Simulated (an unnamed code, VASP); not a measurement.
SnO in VASP and in the unnamed code

```xyz
4
Lattice="3.3097 0.0000 0.0000 0.0000 5.5974 0.0000 0.0000 0.0000 4.1649" Properties=species:S:1:pos:R:3 pbc="T T T"
Sn    1.6548    4.2993    0.0547
Sn    0.0000    1.2981    2.1372
O     1.6548    0.6087    0.9865
O     0.0000    4.9887    3.0689
```

Alike in both runs: task single point; functional PBE; k mesh 8 × 5 × 6; occupations fermi-dirac, width 0.05 eV; no spin polarisation.

```csv
,VASP,unnamed code
version,VASP 6.6.1,unnamed code
potentials or method,"VASP PAW PBE potentials, release 64 (Sn_d, O_h)",unnamed-code PAW
plane-wave cutoff (eV),1340,420
valence electrons in the cell,40,40
```

|  | VASP | unnamed code | unnamed code less VASP |
| --- | --- | --- | --- |
| gap on the k mesh at the Fermi level (eV) | 1.44 | 1.45 | +0.010 |
| least direct gap on the mesh (eV) | 2.00 | 2.01 | +0.011 |
| pressure (GPa) | 3.9 | 3.7 | -0.18 |
| traceless stress, the component that is largest in VASP (GPa) | -0.60 | -0.55 | +0.049 |
| rms of the force components (eV/Å) | 0.238 | 0.204 | -0.0338 |

Atom by atom the forces differ by 0.034 eV/Å (rms over components).

Noted on the unnamed code's run: odd divisions of the mesh miss points on the zone boundary, where band edges often lie, so the gap on the mesh can be too wide.

Cost of the runs:

|  | VASP | unnamed code |
| --- | --- | --- |
| wall time | not given | 3.5 s |
| run on | 1 core | 2 threads |
| processor | Intel Xeon Platinum 8259CL (Skylake/Cascade Lake) | Arm Neoverse V2 |
| launch command | `mpirun -np 1 vasp_std > vasp.out` | `dft run input.yaml --threads 2 --pin off --max-ram 5120MiB --backend cpu --events-out ev --progress --plain --runs-dir out` |

Each run was timed once on a shared host, so it is rough. A run may also have computed things that aren't shown. The unnamed code was a development build. These times show the scale of the cost.
